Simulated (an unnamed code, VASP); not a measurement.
Two plane-wave programs on Sc

```
CELL_PARAMETERS angstrom
-1.91721 1.91721 1.71760
1.91721 -1.91721 1.71760
1.91721 1.91721 -1.71760
ATOMIC_POSITIONS crystal
Sc 0.00000 0.00000 0.00000
```

Alike in both runs: task relaxation of cell and atoms; functional PBE; k mesh 10 × 10 × 10; occupations fermi-dirac, width 0.05 eV; no spin polarisation.

```csv
,VASP,unnamed code
version,VASP 6.6.1,unnamed code
potentials or method,"VASP PAW PBE potentials, release 64 (Sc_sv)",unnamed-code PAW
plane-wave cutoff (eV),600,420
valence electrons in the cell,11,11
```

The unnamed code gave:

```
gap on the k mesh at the Fermi level, each at its own relaxed structure (eV)  : none
relaxed volume (Å³/atom)                                                      : 24.86
relaxed length of the cell vector where the two differ most in proportion (Å) : 3.184
```

**Question.** Which values does VASP return?

**Answer.** gap on the k mesh at the Fermi level, each at its own relaxed structure (eV): none; relaxed volume (Å³/atom): 24.89; relaxed length of the cell vector where the two differ most in proportion (Å): 3.186.

A gap of «none» marks a metal or a gap that the smearing closes.

Noted on the unnamed code's run: the plane-wave basis is chosen anew once the cell has moved, so the energies of steps on either side of that aren't comparable.

How long it took:

|  | VASP | unnamed code |
| --- | --- | --- |
| wall time | not given | 6.1 s |
| run on | 1 core | 2 threads |
| processor | Intel Xeon 6975P-C (Granite Rapids) | Arm Neoverse V2 |
| launch command | `mpirun -np 1 vasp_std > vasp.out` | `dft run input.yaml --threads 2 --pin off --max-ram 5632MiB --backend cpu --events-out ev --progress --plain --runs-dir out` |

Each time is that of a single run on a host shared with other jobs, which can slow it. The unnamed code's time covers its whole relaxation, of 9 steps. The unnamed code was a development build. These times show the scale of the cost.
